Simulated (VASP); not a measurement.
# Co3O4 (Fd-3m) in VASP: single point with r2SCAN

Aim: the single point of Co3O4 with r2SCAN.

Everything below comes from runs of VASP 6.6.1. Logs are shortened: lines on timing, memory, paths and dates and some standing lists are left out, and cuts for length are marked.

### 1 The cell of the first run

It takes space group Fd-3m (No. 227, cubic). Conventional cell: a = 8.065 Å, b = 8.065 Å, c = 8.065 Å, α = 90.00°, β = 90.00°, γ = 90.00°. Within 2.5 Å of Co (site symmetry -3m) lie 6 O at 1.92 Å. Co (site symmetry -43m) has 4 O at 1.93 Å within 2.6 Å. Within 2.6 Å of O (site symmetry 3m) lie 4 Co at 1.92 to 1.93 Å and 3 O at 2.55 Å.

### 2 Single point, r2SCAN

POSCAR reads:

```
Co3O4
1.0
    0.0000000000      4.0325000000      4.0325000000
    4.0325000000      0.0000000000      4.0325000000
    4.0325000000      4.0325000000      0.0000000000
Co O
6 8
Direct
    0.6250000000      0.6250000000      0.6250000000
    0.1250000000      0.6250000000      0.6250000000
    0.6250000000      0.6250000000      0.1250000000
    0.6250000000      0.1250000000      0.6250000000
    0.0000000000      0.0000000000      0.0000000000
    0.2500000000      0.2500000000      0.2500000000
    0.3880000000      0.3880000000      0.3880000000
    0.4140000000      0.8620000000      0.8620000000
    0.3880000000      0.3880000000      0.8360000000
    0.8620000000      0.4140000000      0.8620000000
    0.8360000000      0.3880000000      0.3880000000
    0.8620000000      0.8620000000      0.8620000000
    0.3880000000      0.8360000000      0.3880000000
    0.8620000000      0.8620000000      0.4140000000
```

INCAR.step1 reads:

```
SYSTEM = Co3O4
PREC     = Accurate       ! precision mode
ENCUT    = 520            ! plane-wave cutoff, eV
ISMEAR   = -1             ! smearing method
SIGMA    = 0.05           ! smearing width, eV
LREAL    = .False.        ! projectors in reciprocal space
LASPH    = .True.         ! aspherical terms in the spheres
NELM     = 100            ! most SCF steps
NBANDS   = 64             ! bands
GGA      = PE             ! functional
ALGO     = Normal         ! electronic algorithm
EDIFF    = 1E-4           ! SCF threshold, eV
LWAVE    = .True.         ! write WAVECAR
LCHARG   = .False.        ! write CHGCAR
```

INCAR.step2 reads:

```
SYSTEM = Co3O4
PREC     = Accurate       ! precision mode
ENCUT    = 520            ! plane-wave cutoff, eV
EDIFF    = 1E-6           ! SCF threshold, eV
ISMEAR   = -1             ! smearing method
SIGMA    = 0.05           ! smearing width, eV
LREAL    = .False.        ! projectors in reciprocal space
LASPH    = .True.         ! aspherical terms in the spheres
NELM     = 100            ! most SCF steps
ALGO     = Normal         ! electronic algorithm
ISIF     = 2              ! what is computed and relaxed
LWAVE    = .False.        ! write WAVECAR
LCHARG   = .True.         ! write CHGCAR
METAGGA  = R2SCAN         ! meta-GGA
LMIXTAU  = .True.       
LELF     = .True.         ! ELF
LVHAR    = .True.       
NBANDS   = 64             ! bands
ISTART   = 1
```

KPOINTS reads:

```
Automatic mesh
0
Gamma
  6 6 6
  0 0 0
```

Potentials or basis: VASP PAW PBE potentials, release 64 (Co, O).

The run is started by

```
cat potpaw_PBE.64/Co/POTCAR potpaw_PBE.64/O/POTCAR > POTCAR
cp INCAR.step1 INCAR
mpirun -np 1 vasp_std > vasp.out
cp INCAR.step2 INCAR
mpirun -np 1 vasp_std > vasp.out
```

OUTCAR:

```text
SYSTEM = Co3O4
   PREC = Accurate
   ENCUT = 520
   EDIFF = 1E-6
   ISMEAR = -1
   LREAL = .False.
   LASPH = .True.
   NELM = 100
   ISIF = 2
   METAGGA = R2SCAN
   ISTART = 1

 ion  position               nearest neighbor table
   1  0.625  0.625  0.625-   8 1.92  10 1.92  11 1.92  13 1.92   9 1.92  14 1.92   2 2.85   3 2.85
                             4 2.85   3 2.85   4 2.85   2 2.85
   2  0.125  0.625  0.625-   9 1.92  10 1.92  13 1.92  14 1.92   7 1.92  12 1.92   1 2.85   3 2.85
                             4 2.85   1 2.85   3 2.85   4 2.85
   3  0.625  0.625  0.125-   8 1.92  10 1.92  11 1.92  13 1.92  12 1.92   7 1.92   1 2.85   1 2.85
                             2 2.85   4 2.85   4 2.85   2 2.85
   4  0.625  0.125  0.625-   8 1.92   9 1.92  11 1.92  14 1.92  12 1.92   7 1.92   1 2.85   3 2.85
                             1 2.85   2 2.85   3 2.85   2 2.85
   5  0.000  0.000  0.000-  12 1.93  10 1.93   8 1.93  14 1.93
   6  0.250  0.250  0.250-   7 1.93   9 1.93  11 1.93  13 1.93
   7  0.388  0.388  0.388-   2 1.92   3 1.92   4 1.92   6 1.93
   8  0.414  0.862  0.862-   3 1.92   4 1.92   1 1.92   5 1.93
   9  0.388  0.388  0.836-   2 1.92   4 1.92   1 1.92   6 1.93
  10  0.862  0.414  0.862-   2 1.92   3 1.92   1 1.92   5 1.93
  11  0.836  0.388  0.388-   3 1.92   4 1.92   1 1.92   6 1.93
  12  0.862  0.862  0.862-   2 1.92   3 1.92   4 1.92   5 1.93
  13  0.388  0.836  0.388-   2 1.92   3 1.92   1 1.92   6 1.93
  14  0.862  0.862  0.414-   2 1.92   4 1.92   1 1.92   5 1.93

  LATTYP: Found a face centered cubic cell.
 ALAT       =     8.0650000000

  Lattice vectors:

 A1 = (   0.0000000000,   4.0325000000,   4.0325000000)
 A2 = (   4.0325000000,   0.0000000000,   4.0325000000)
 A3 = (   4.0325000000,   4.0325000000,   0.0000000000)

Analysis of symmetry for initial positions (statically):
=====================================================================
 Subroutine PRICEL returns:
 Original cell was already a primitive cell.

 Routine SETGRP: Setting up the symmetry group for a
 face centered cubic supercell.

 Subroutine GETGRP returns: Found 48 space group operations
 (whereof 24 operations were pure point group operations)
 out of a pool of 48 trial point group operations.

The static configuration has the point symmetry T_d .
 The point group associated with its full space group is O_h .

Analysis of symmetry for dynamics (positions and initial velocities):
=====================================================================
 Subroutine PRICEL returns:
 Original cell was already a primitive cell.

 Routine SETGRP: Setting up the symmetry group for a
 face centered cubic supercell.

 Subroutine GETGRP returns: Found 48 space group operations
 (whereof 24 operations were pure point group operations)
 out of a pool of 48 trial point group operations.

The dynamic configuration has the point symmetry T_d .
 The point group associated with its full space group is O_h .

 Subroutine INISYM returns: Found 48 space group operations
 (whereof 24 operations are pure point group operations),
 and found     1 'primitive' translations

----------------------------------------------------------------------------------------

                                     Primitive cell

  volume of cell :     131.1454

  direct lattice vectors                    reciprocal lattice vectors
     0.000000000  4.032500000  4.032500000    -0.123992560  0.123992560  0.123992560
     4.032500000  0.000000000  4.032500000     0.123992560 -0.123992560  0.123992560
     4.032500000  4.032500000  0.000000000     0.123992560  0.123992560 -0.123992560

  length of vectors
     5.702816190  5.702816190  5.702816190     0.214761414  0.214761414  0.214761414

  position of ions in fractional coordinates (direct lattice)
     0.625000000  0.625000000  0.625000000
     0.125000000  0.625000000  0.625000000
     0.625000000  0.625000000  0.125000000
     0.625000000  0.125000000  0.625000000
     0.000000000  0.000000000  0.000000000
     0.250000000  0.250000000  0.250000000
     0.388000000  0.388000000  0.388000000
[... 27 lines left out ...]
 KPOINTS: Automatic mesh

Automatic generation of k-mesh.
 Grid dimensions read from file:
 generate k-points for:    6    6    6

 Generating k-lattice:

  Cartesian coordinates                     Fractional coordinates (reciprocal lattice)
    -0.020665427  0.020665427  0.020665427     0.166666667  0.000000000  0.000000000
     0.020665427 -0.020665427  0.020665427     0.000000000  0.166666667  0.000000000
     0.020665427  0.020665427 -0.020665427     0.000000000  0.000000000  0.166666667

  Length of vectors
     0.035793569  0.035793569  0.035793569

  Shift w.r.t. Gamma in fractional coordinates (k-lattice)
     0.000000000  0.000000000  0.000000000

 Subroutine IBZKPT returns following result:
 ===========================================

 Found     16 irreducible k-points:

 Following reciprocal coordinates:
            Coordinates               Weight
  0.000000  0.000000  0.000000      1.000000
  0.166667  0.000000  0.000000      8.000000
  0.333333  0.000000  0.000000      8.000000
  0.500000  0.000000  0.000000      4.000000
  0.166667  0.166667  0.000000      6.000000
  0.333333  0.166667  0.000000     24.000000
[... 8 lines left out ...]
 -0.333333  0.333333  0.166667     24.000000
 -0.333333  0.500000  0.166667     12.000000
   k-points           NKPTS =     16   k-points in BZ     NKDIM =     16   number of bands    NBANDS=     64
   number of dos      NEDOS =    301   number of ions     NIONS =     14
   total plane-waves  NPLWV =  74088
   dimension x,y,z NGX =    42 NGY =   42 NGZ =   42
   dimension x,y,z NGXF=    84 NGYF=   84 NGZF=   84
   ions per type =               6   8
   NGX,Y,Z   is equivalent  to a cutoff of  12.24, 12.24, 12.24 a.u.
   NGXF,Y,Z  is equivalent  to a cutoff of  24.49, 24.49, 24.49 a.u.
 SYSTEM =  Co3O4
   PREC   = accura    normal or accurate (medium, high low for compatibility)
   ISTART =      1    job   : 0-new  1-cont  2-samecut
   ICHARG =      0    charge: 1-file 2-atom 10-const
   ISPIN  =      1    spin polarized calculation?
   LNONCOLLINEAR =      F non collinear calculations
   LSORBIT =      F    spin-orbit coupling
   LASPH  =      T    aspherical Exc in radial PAW
   ENCUT  =  520.0 eV  38.22 Ry    6.18 a.u.  10.60 10.60 10.60*2*pi/ulx,y,z
   NELM   =    100;   NELMIN=  2; NELMDL=  0     # of ELM steps
   EDIFF  = 0.1E-05   stopping-criterion for ELM
   LREAL  =      F    real-space projection
   EDIFFG = 0.1E-04   stopping-criterion for IOM
   NSW    =      0    number of steps for IOM
   IBRION =     -1    ionic relax: 0-MD 1-quasi-New 2-CG
   NFREE  =      0    steps in history (QN), initial steepest desc. (CG)
   ISIF   =      2    stress and relaxation
   ISYM   =      2    0-nonsym 1-usesym 2-fastsym
   POTIM  = 0.5000    time-step for ionic-motion
   TEBEG  =    0.0;   TEEND  =   0.0 temperature during run
   PSTRESS=    0.0 pullay stress
   NELECT =     102.0000    total number of electrons
   NUPDOWN=      -1.0000    fix difference up-down
   EMIN   =  10.00;   EMAX   =-10.00  energy-range for DOS
   EFERMI =   0.00;   METHOD = LEGACY
   ISMEAR =    -1;   SIGMA  =   0.05  broadening in eV -4-tet -1-fermi 0-gaus
   EFERMI_NEDOS =   21; number of points for ismear=-14 and -15
   IALGO  =     38    algorithm
   IMIX   =      4    mixing-type and parameters
     AMIX     =   0.40;   BMIX     =  1.00
     AMIX_MAG =   1.60;   BMIX_MAG =  1.00
  volume/ion in A,a.u.               =       9.37        63.22
  Fermi-wavevector in a.u.,A,eV,Ry     =   1.505534  2.845046 30.839401  2.266632
  Thomas-Fermi vector in A             =   2.616370
   LORBIT       =      0    0 simple, 1 ext, 2 COOP (PROOUT), +10 PAW based schemes
   METAGGA = R2SCAN    functional components
   LHFCALC =     F    Hartree Fock is set to
   AEXX    =    0.0000 exact exchange contribution
   IVDW    =     0    specifies the selected vdW correction
   LEPSILON=     F    determine dielectric tensor
   LRPA    =     F    only Hartree local field effects (RPA)
 non-spin polarized calculation
  energy-cutoff  :      520.00
  volume of cell :      131.15
 maximum number of plane-waves:      3582
   NGX = 21   NGY = 21   NGZ = 21

 number of electron     102.0000007 magnetization

 Free energy of the ion-electron system (eV)
  ---------------------------------------------------
  ext. energy  EPLUGINS =         0.00000000
  ---------------------------------------------------
  free energy    TOTEN  =      -142.33453430 eV

  energy without entropy =     -142.20652160  energy(sigma->0) =     -142.27052795

 E-fermi :   6.8982     XC(G=0): -12.8963

 val. band max:        6.8936225399   @ k =  -0.3333   0.3333   0.0000
 cond. band min:       6.8986343570   @ k =  -0.3333   0.5000   0.1667
 fundamental gap:      0.0050118171
 Fermi energy:         6.8981596546

 k-point     1 :       0.0000    0.0000    0.0000
  band No.  band energies     occupation
      1     -15.1895      2.00000
      2     -13.7982      2.00000
      3     -13.5030      2.00000
      4     -13.5030      2.00000
      5     -13.5030      2.00000
      6     -13.4554      2.00000
[... 1045 lines left out ...]
     62       8.7795      0.00000
     63      14.0114      0.00000
 [bands above 63 left out]

------------------------ aborting loop because EDIFF is reached ----------------------------------------

  FORCE on cell =-STRESS in cart. coord.  units (eV):
  Direction    XX          YY          ZZ          XY          YZ          ZX
  --------------------------------------------------------------------------------------
  -------------------------------------------------------------------------------------
  Total       -5.6870511     -5.6870511     -5.6870511      0.0000000     -0.0000000     -0.0000000
  in kB      -69.4775654    -69.4775654    -69.4775654      0.0000000     -0.0000000     -0.0000000
  external PRESSURE =     -69.4775654 kB  Pullay stress =       0.0000000 kB

 VOLUME and BASIS-vectors are now :
 -----------------------------------------------------------------------------
  energy-cutoff  :      520.00
  volume of cell :      131.15
      direct lattice vectors                 reciprocal lattice vectors
     0.000000000  4.032500000  4.032500000    -0.123992560  0.123992560  0.123992560
     4.032500000  0.000000000  4.032500000     0.123992560 -0.123992560  0.123992560
     4.032500000  4.032500000  0.000000000     0.123992560  0.123992560 -0.123992560

 POSITION                                       TOTAL-FORCE (eV/Angst)
 -----------------------------------------------------------------------------------
      5.04062      5.04062      5.04062        -0.000000     -0.000000     -0.000000
      5.04062      3.02437      3.02437        -0.000000     -0.000000     -0.000000
      3.02437      3.02437      5.04062        -0.000000     -0.000000     -0.000000
      3.02437      5.04062      3.02437        -0.000000     -0.000000     -0.000000
      0.00000      0.00000      0.00000        -0.000000     -0.000000     -0.000000
      2.01625      2.01625      2.01625        -0.000000     -0.000000     -0.000000
      3.12922      3.12922      3.12922        -0.354361     -0.354361     -0.354361
      6.95203      5.14547      5.14547         0.354361     -0.354361     -0.354361
      4.93578      4.93578      3.12922         0.354361      0.354361     -0.354361
      5.14547      6.95203      5.14547        -0.354361      0.354361     -0.354361
      3.12922      4.93578      4.93578        -0.354361      0.354361      0.354361
      6.95203      6.95203      6.95203         0.354361      0.354361      0.354361
      4.93578      3.12922      4.93578         0.354361     -0.354361      0.354361
      5.14547      5.14547      6.95203        -0.354361     -0.354361      0.354361
 -----------------------------------------------------------------------------------
    total drift:                                0.000000     -0.000000      0.000000

  FREE ENERGIE OF THE ION-ELECTRON SYSTEM (eV)
  ---------------------------------------------------
  free  energy   TOTEN  =      -142.3345342984 eV

  energy  without entropy=     -142.2065215975  energy(sigma->0) =     -142.27052795
```

It took 7.9 min on 1 thread of Intel Xeon Platinum 8375C at 2.90GHz (Ice Lake), shared host; peak memory 0.34 GiB.

Results:

* Free energy: -142.3345 eV
* Pressure: -6.9 GPa
* Largest force: 0.614 eV/Å
* Band gap on the k mesh: zero (bands 51 and 52 overlap by 0.08 eV)

Forces on the atoms (eV/Å):
```
Co   0.000  0.000  0.000
Co   0.000  0.000  0.000
Co   0.000  0.000  0.000
Co   0.000  0.000  0.000
Co   0.000  0.000  0.000
Co   0.000  0.000  0.000
O   -0.354 -0.354 -0.354
O    0.354 -0.354 -0.354
O    0.354  0.354 -0.354
O   -0.354  0.354 -0.354
O   -0.354  0.354  0.354
O    0.354  0.354  0.354
O    0.354 -0.354  0.354
O   -0.354 -0.354  0.354
```

Caveat: the cell stands under tension; the PAW data sets were made with another functional, which shifts forces and pressure a little; the run has no spin polarisation; semilocal functionals often make such compounds metallic where correlation or magnetic order opens a gap, which also shifts bond lengths. With open d or f shells a metallic result of r2SCAN can be an artefact of self-interaction; +U or a hybrid may open a gap.
